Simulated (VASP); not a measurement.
# BaAlGeH (P1) in VASP: single point with r2SCAN

Aim: the single point of BaAlGeH with r2SCAN.

Everything below comes from runs of VASP 6.6.1. Logs are shortened: lines on timing, memory, paths and dates and some standing lists are left out, and cuts for length are marked.

## Step 1: The cell of the first run

The typed cell holds 4 atoms: a = 4.311 Å, b = 4.327 Å, c = 5.144 Å, α = 89.84°, β = 89.91°, γ = 59.66°.

## Step 2: Single point, r2SCAN

POSCAR reads:

```
BaAlGeH
1.0
    2.1408880000      3.7424000000      0.0032540000
   -2.1561900000      3.7512350000      0.0060920000
   -0.0034070000      0.0064780000      5.1442510000
Ge Al Ba H
1 1 1 1
Direct
    0.9973600000      0.0040490000      0.0063040000
    0.6544610000      0.6606800000      0.5349040000
    0.3127660000      0.3421520000      0.4628150000
    0.6652540000      0.6614220000      0.8482340000
```

INCAR.step1 reads:

```
PREC = Accurate
ENCUT = 450
ISMEAR = -1
SIGMA = 0.1
LREAL = F
LASPH = T
NELM = 120
NBANDS = 22
GGA = PE
ALGO = Normal
EDIFF = 1E-5
LWAVE = T
LCHARG = F
GGA_COMPAT = F
```

INCAR.step2 reads:

```
PREC = Accurate
ENCUT = 450
EDIFF = 1E-6
ISMEAR = -1
SIGMA = 0.1
LREAL = F
LASPH = T
NELM = 120
ALGO = Normal
ISIF = 2
LWAVE = F
LCHARG = F
METAGGA = R2SCAN
LMIXTAU = T
NBANDS = 22
ISTART = 1
GGA_COMPAT = F
```

KPOINTS reads:

```
Automatic mesh
0
Gamma
  5 5 4
  0 0.5 0.5
```

Potentials or basis: VASP PAW PBE potentials, release 64 (Ge_d, Al, Ba_sv, H).

The run is started by

```console
cat potpaw_PBE.64/Ge_d/POTCAR potpaw_PBE.64/Al/POTCAR potpaw_PBE.64/Ba_sv/POTCAR potpaw_PBE.64/H/POTCAR > POTCAR
cp INCAR.step1 INCAR
mpirun -np 1 vasp_std > vasp.out
cp INCAR.step2 INCAR
mpirun -np 1 vasp_std > vasp.out
```

OUTCAR:

```text
PREC = Accurate
   ENCUT = 450
   EDIFF = 1E-6
   ISMEAR = -1
   LREAL = F
   LASPH = T
   NELM = 120
   ISIF = 2
   METAGGA = R2SCAN
   ISTART = 1

 ion  position               nearest neighbor table
   1  0.997  0.004  0.006-   3 3.40   3 3.41   3 3.46   3 3.71   3 3.74   3 3.78
   2  0.654  0.661  0.535-   4 1.61   3 2.48   3 2.50   3 2.57
   3  0.313  0.342  0.463-   2 2.48   2 2.50   2 2.57   1 3.40   1 3.41   1 3.46   1 3.71   1 3.74
                             1 3.78
   4  0.665  0.661  0.848-   2 1.61

  LATTYP: Found a triclinic cell.
 ALAT       =     4.3267720594
 B/A-ratio  =     0.9931394492
 C/A-ratio  =     1.1889362639
 COS(alpha) =     0.0013253262
 COS(beta)  =     0.0028297847
 COS(gamma) =     0.5001191809

  Lattice vectors:

 A1 = (  -2.1561900000,   3.7512350000,   0.0060920000)
 A2 = (  -4.2970780000,   0.0088350000,   0.0028380000)
 A3 = (  -0.0034070000,   0.0064780000,   5.1442510000)

Analysis of symmetry for initial positions (statically):
=====================================================================
 Subroutine PRICEL returns:
 Original cell was already a primitive cell.

 Routine SETGRP: Setting up the symmetry group for a
 triclinic supercell.

 Subroutine GETGRP returns: Found  1 space group operations
 (whereof  1 operations were pure point group operations)
 out of a pool of  2 trial point group operations.

The static configuration has the point symmetry C_1 .

Analysis of symmetry for dynamics (positions and initial velocities):
=====================================================================
 Subroutine PRICEL returns:
 Original cell was already a primitive cell.

 Routine SETGRP: Setting up the symmetry group for a
 triclinic supercell.

 Subroutine GETGRP returns: Found  1 space group operations
 (whereof  1 operations were pure point group operations)
 out of a pool of  2 trial point group operations.

The dynamic configuration has the point symmetry C_1 .

 Subroutine INISYM returns: Found  1 space group operations
 (whereof  1 operations are pure point group operations),
 and found     1 'primitive' translations

----------------------------------------------------------------------------------------

                                     Primitive cell

  volume of cell :      82.8238

  direct lattice vectors                    reciprocal lattice vectors
     2.140888000  3.742400000  0.003254000     0.232991620  0.133922372 -0.000014336
    -2.156190000  3.751235000  0.006092000    -0.232443093  0.132972337 -0.000321393
    -0.003407000  0.006478000  5.144251000     0.000127888 -0.000242183  0.194392149

  length of vectors
     4.311492755  4.326772059  5.144256207     0.268738342  0.267790099  0.194392341

  position of ions in fractional coordinates (direct lattice)
     0.997360000  0.004049000  0.006304000
     0.654461000  0.660680000  0.534904000
     0.312766000  0.342152000  0.462815000
     0.665254000  0.661422000  0.848234000

  ion indices of the primitive-cell ions
   primitive index   ion index
                 1           1
                 2           2
                 3           3
                 4           4

----------------------------------------------------------------------------------------

 KPOINTS: Automatic mesh

Automatic generation of k-mesh.
 Grid dimensions read from file:
 generate k-points for:    5    5    4

 Generating k-lattice:

  Cartesian coordinates                     Fractional coordinates (reciprocal lattice)
     0.046598324  0.026784474 -0.000002867     0.200000000 -0.000000000  0.000000000
    -0.046488619  0.026594467 -0.000064279     0.000000000  0.200000000  0.000000000
     0.000031972 -0.000060546  0.048598037     0.000000000  0.000000000  0.250000000

  Length of vectors
     0.053747668  0.053558020  0.048598085

  Shift w.r.t. Gamma in fractional coordinates (k-lattice)
     0.000000000  0.500000000  0.500000000

 Subroutine IBZKPT returns following result:
 ===========================================

 Found     50 irreducible k-points:

 Following reciprocal coordinates:
            Coordinates               Weight
 -0.000000  0.100000  0.125000      2.000000
  0.200000  0.100000  0.125000      2.000000
  0.400000  0.100000  0.125000      2.000000
 -0.400000  0.100000  0.125000      2.000000
 -0.200000  0.100000  0.125000      2.000000
 -0.000000  0.300000  0.125000      2.000000
[... 16 lines left out ...]
  0.400000 -0.100000  0.125000      2.000000
 -0.400000 -0.100000  0.125000      2.000000
 [... further k-points ...]
   k-points           NKPTS =     50   k-points in BZ     NKDIM =     50   number of bands    NBANDS=     22
   number of dos      NEDOS =    301   number of ions     NIONS =      4
   total plane-waves  NPLWV =  32400
   dimension x,y,z NGX =    30 NGY =   30 NGZ =   36
   dimension x,y,z NGXF=    60 NGYF=   60 NGZF=   72
   ions per type =               1   1   1   1
   NGX,Y,Z   is equivalent  to a cutoff of  11.57, 11.53, 11.63 a.u.
   NGXF,Y,Z  is equivalent  to a cutoff of  23.14, 23.05, 23.27 a.u.
 SYSTEM =  unknown system
   PREC   = accura    normal or accurate (medium, high low for compatibility)
   ISTART =      1    job   : 0-new  1-cont  2-samecut
   ICHARG =      0    charge: 1-file 2-atom 10-const
   ISPIN  =      1    spin polarized calculation?
   LNONCOLLINEAR =      F non collinear calculations
   LSORBIT =      F    spin-orbit coupling
   LASPH  =      T    aspherical Exc in radial PAW
   ENCUT  =  450.0 eV  33.07 Ry    5.75 a.u.   7.46  7.48  8.90*2*pi/ulx,y,z
   NELM   =    120;   NELMIN=  2; NELMDL=  0     # of ELM steps
   EDIFF  = 0.1E-05   stopping-criterion for ELM
   LREAL  =      F    real-space projection
   EDIFFG = 0.1E-04   stopping-criterion for IOM
   NSW    =      0    number of steps for IOM
   IBRION =     -1    ionic relax: 0-MD 1-quasi-New 2-CG
   NFREE  =      0    steps in history (QN), initial steepest desc. (CG)
   ISIF   =      2    stress and relaxation
   ISYM   =      2    0-nonsym 1-usesym 2-fastsym
   POTIM  = 0.5000    time-step for ionic-motion
   TEBEG  =    0.0;   TEEND  =   0.0 temperature during run
   PSTRESS=    0.0 pullay stress
   NELECT =      28.0000    total number of electrons
   NUPDOWN=      -1.0000    fix difference up-down
   EMIN   =  10.00;   EMAX   =-10.00  energy-range for DOS
   EFERMI =   0.00;   METHOD = LEGACY
   ISMEAR =    -1;   SIGMA  =   0.10  broadening in eV -4-tet -1-fermi 0-gaus
   EFERMI_NEDOS =   21; number of points for ismear=-14 and -15
   IALGO  =     38    algorithm
   IMIX   =      4    mixing-type and parameters
     AMIX     =   0.40;   BMIX     =  1.00
     AMIX_MAG =   1.60;   BMIX_MAG =  1.00
  volume/ion in A,a.u.               =      20.71       139.73
  Fermi-wavevector in a.u.,A,eV,Ry     =   1.140449  2.155136 17.696054  1.300623
  Thomas-Fermi vector in A             =   2.277151
   LORBIT       =      0    0 simple, 1 ext, 2 COOP (PROOUT), +10 PAW based schemes
   METAGGA = R2SCAN    functional components
   LHFCALC =     F    Hartree Fock is set to
   AEXX    =    0.0000 exact exchange contribution
   IVDW    =     0    specifies the selected vdW correction
   LEPSILON=     F    determine dielectric tensor
   LRPA    =     F    only Hartree local field effects (RPA)
 non-spin polarized calculation
  energy-cutoff  :      450.00
  volume of cell :       82.82
 maximum number of plane-waves:      1810
 NGX is ok and might be reduce to    30
   NGX = 15   NGY = 15   NGZ = 17

 number of electron      28.0000002 magnetization

 Free energy of the ion-electron system (eV)
  ---------------------------------------------------
  ext. energy  EPLUGINS =         0.00000000
  ---------------------------------------------------
  free energy    TOTEN  =       -44.90043246 eV

  energy without entropy =      -44.84046712  energy(sigma->0) =      -44.87044979

 E-fermi :   3.9958     XC(G=0): -10.1926

 val. band max:        3.9740117549   @ k =   0.2000  -0.1000   0.3750
 cond. band min:       4.0322578439   @ k =   0.0000  -0.3000   0.1250
 fundamental gap:      0.0582460890
 Fermi energy:         3.9958255403

 k-point     1 :      -0.0000    0.1000    0.1250
  band No.  band energies     occupation
      1     -24.8871      2.00000
      2     -21.1279      2.00000
      3     -21.1268      2.00000
      4     -21.1108      2.00000
      5     -21.1057      2.00000
      6     -21.0977      2.00000
[... 14 lines left out ...]
     21       9.6184      0.00000
     22      11.6378      0.00000

 k-point     2 :       0.2000    0.1000    0.1250
  band No.  band energies     occupation
      1     -24.8724      2.00000
      2     -21.1277      2.00000
      3     -21.1267      2.00000
      4     -21.1109      2.00000
      5     -21.1058      2.00000
      6     -21.0975      2.00000
[... 14 lines left out ...]
     21       9.7704      0.00000
     22      11.8835      0.00000

 k-point     3 :       0.4000    0.1000    0.1250
  band No.  band energies     occupation
      1     -24.8250      2.00000
      2     -21.1269      2.00000
      3     -21.1261      2.00000
      4     -21.1113      2.00000
      5     -21.1060      2.00000
      6     -21.0969      2.00000
[... 14 lines left out ...]
     21      10.2525      0.00000
     22      12.1608      0.00000
[... 476 lines left out ...]
 k-point    23 :       0.4000   -0.1000    0.1250
  band No.  band energies     occupation
      1     -24.8103      2.00000
      2     -21.1268      2.00000
      3     -21.1258      2.00000
      4     -21.1115      2.00000
      5     -21.1060      2.00000
      6     -21.0968      2.00000
[... 14 lines left out ...]
     21      10.5692      0.00000
     22      10.7626      0.00000

 k-point    24 :      -0.4000   -0.1000    0.1250
  band No.  band energies     occupation
      1     -24.8250      2.00000
      2     -21.1269      2.00000
      3     -21.1261      2.00000
      4     -21.1112      2.00000
      5     -21.1059      2.00000
      6     -21.0970      2.00000
[... 14 lines left out ...]
     21      10.4875      0.00000
     22      11.4346      0.00000

 [... further k-points ...]

------------------------ aborting loop because EDIFF is reached ----------------------------------------

  FORCE on cell =-STRESS in cart. coord.  units (eV):
  Direction    XX          YY          ZZ          XY          YZ          ZX
  --------------------------------------------------------------------------------------
  -------------------------------------------------------------------------------------
  Total       12.8492872     13.5935069     -3.6470335      0.8625899      0.1358121     -0.0650457
  in kB      248.5618003    262.9582855    -70.5496877     16.6862868      2.6272034     -1.2582709
  external PRESSURE =     146.9901327 kB  Pullay stress =       0.0000000 kB

 VOLUME and BASIS-vectors are now :
 -----------------------------------------------------------------------------
  energy-cutoff  :      450.00
  volume of cell :       82.82
      direct lattice vectors                 reciprocal lattice vectors
     2.140888000  3.742400000  0.003254000     0.232991620  0.133922372 -0.000014336
    -2.156190000  3.751235000  0.006092000    -0.232443093  0.132972337 -0.000321393
    -0.003407000  0.006478000  5.144251000     0.000127888 -0.000242183  0.194392149

 POSITION                                       TOTAL-FORCE (eV/Angst)
 -----------------------------------------------------------------------------------
      2.12648      3.74775      0.03570        -0.143429      0.009045     -0.718283
     -0.02525      4.93109      2.75783        -0.634232      0.022743      0.786167
     -0.06972      2.45699      2.38394         0.634243     -0.061542     -0.838182
     -0.00481      4.97629      4.36972         0.143418      0.029754      0.770297
 -----------------------------------------------------------------------------------
    total drift:                               -0.008798      0.001034      0.007363

  FREE ENERGIE OF THE ION-ELECTRON SYSTEM (eV)
  ---------------------------------------------------
  free  energy   TOTEN  =       -44.9004324562 eV

  energy  without entropy=      -44.8404671250  energy(sigma->0) =      -44.87044979
```

Run time: 8.6 min. Hardware: 1 thread of Intel Xeon 8481C, shared host; peak memory 0.24 GiB.

Results:

* Free energy: -44.9004 eV
* Pressure: 14.7 GPa
* Largest force: 1.053 eV/Å
* Band gap on the k mesh: zero (bands 14 and 15 overlap by 0.45 eV)

Forces in eV/Å, atoms in the order of the input:
```
Ge  -0.143  0.009 -0.718
Al  -0.634  0.023  0.786
Ba   0.634 -0.062 -0.838
H    0.143  0.030  0.770
```

Stress tensor (GPa, compression positive):
```
24.86  1.67 -0.13
 1.67 26.30  0.26
-0.13  0.26 -7.05
```

Caveat: the stress differs along the axes, from -7 to 26 GPa; the PAW data sets were made with another functional, which shifts forces and pressure a little; spin-orbit coupling is left out, which moves the levels of the heavy elements.

The gap in the log of VASP goes by the Fermi energy; the results here count the filled bands.